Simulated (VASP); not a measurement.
Write the native input for VASP 6.6.1 that does the following.

```
Task                   : single point
Functional             : PBEsol
Potentials or basis    : VASP PAW PBE potentials, release 64 (Ca_sv, F)
Cutoff                 : 600 eV
k mesh                 : 8 × 8 × 8
Occupations            : fermi-dirac, width 0.02 eV
Spin                   : no spin polarisation
Dipole correction      : no
Further INCAR settings : ALGO = Normal; EDIFF = 1e-06; NBANDS = 19
```

The structure of CaF2 lies in POSCAR:

```
CaF2
1.0
    0.0000000000      2.6754945594      2.6754945594
    2.6754945594      0.0000000000      2.6754945594
    2.6754945594      2.6754945594      0.0000000000
Ca F
1 2
Direct
    0.0000000000      0.0000000000      0.0000000000
    0.2500000000      0.2500000000      0.2500000000
    0.7500000000      0.7500000000      0.7500000000
```

This cell differs from its parent crystal: volume scaled by 0.94.

These files were run (other wordings do the same):

INCAR

```
  ALGO = Normal
  EDIFF = 1E-6
  ENCUT = 600
  GGA = PS
  GGA_COMPAT = False
  ISIF = 2
  ISMEAR = -1
  LASPH = True
  LCHARG = False
  LREAL = False
  LWAVE = False
  NBANDS = 19
  NELM = 120
  PREC = Accurate
  SIGMA = 0.02
```

KPOINTS

```
k-points
0
Gamma
  8 8 8
```

Potentials or basis: VASP PAW PBE potentials, release 64 (Ca_sv, F).

The run is started by

```bash
$ cat potpaw_PBE.64/Ca_sv/POTCAR potpaw_PBE.64/F/POTCAR > POTCAR
$ mpirun -np 1 vasp_std > vasp.out
```

Results of the run:

The pressure is 4.1 GPa and the band gap on the k mesh is 7.45 eV, indirect (least direct gap 7.72 eV).

Caveat: the PAW data sets were made with another functional, which shifts forces and pressure a little.

Run time: 11 s on 1 thread of Intel(R) Xeon(R) 6975P-C (Granite Rapids), with other jobs on the host, peak memory 0.18 GiB.
